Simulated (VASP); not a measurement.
# Li2S: single point with r2SCAN

Crystal: Li2S.

```xyz
3
Lattice="0.0000 2.8540 2.8540 2.8540 0.0000 2.8540 2.8540 2.8540 0.0000" Properties=species:S:1:pos:R:3 pbc="T T T"
Li    1.4126    1.4126    1.4126
Li    4.2666    4.2666    4.2666
S     0.0000    0.0000    0.0000
```

This cell differs from its parent crystal: all Li atoms moved +0.025 Å, as atom 1 towards its neighbour atom 3 (S) at 2.472 Å.

```
Program             : VASP 6.6.1
Task                : single point
Functional          : r2SCAN
Potentials or basis : VASP PAW PBE potentials, release 64 (Li_sv, S)
Cutoff              : 830 eV
k mesh              : 8 × 8 × 8
Occupations         : gaussian, width 0.05 eV
Spin                : no spin polarisation
```

```json
{
 "Pressure": "-0.5 GPa",
 "Largest force": "0.102 eV/Å",
 "Band gap on the k mesh": "3.86 eV (least direct gap 5.00 eV)"
}
```

Forces on the atoms (eV/Å):
```
Li   0.024  0.024  0.024
Li   0.035  0.035  0.035
S   -0.059 -0.059 -0.059
```

Levels at points of the mesh, in eV from the valence-band top:
```csv
k point,band 3,band 4,band 5,band 6,band 7,band 8,band 9,band 10
"(0.00, 0.00, 0.00)",-11.46,0.00,0.00,0.00,5.00,6.90,6.90,6.91
"(0.50, 0.00, 0.00)",-11.03,-2.86,-0.50,-0.50,6.93,7.19,7.19,9.08
"(0.50, 0.50, 0.50)",-11.03,-2.86,-0.50,-0.50,6.93,7.19,7.19,9.08
"(0.50, 0.50, 0.00)",-10.90,-2.14,-1.42,-1.42,3.86,7.87,12.09,12.10
```

Wall time 2.1 min on 1 thread of Intel(R) Xeon(R) 6975P-C (Granite Rapids), with other jobs on the host, peak memory 0.28 GiB.

Caveat: the cell differs from its parent crystal (all Li atoms moved +0.025 Å, as atom 1 towards its neighbour atom 3 (S) at 2.472 Å); the PAW data sets were made with another functional, which shifts forces and pressure a little. A k mesh can miss the band edges.
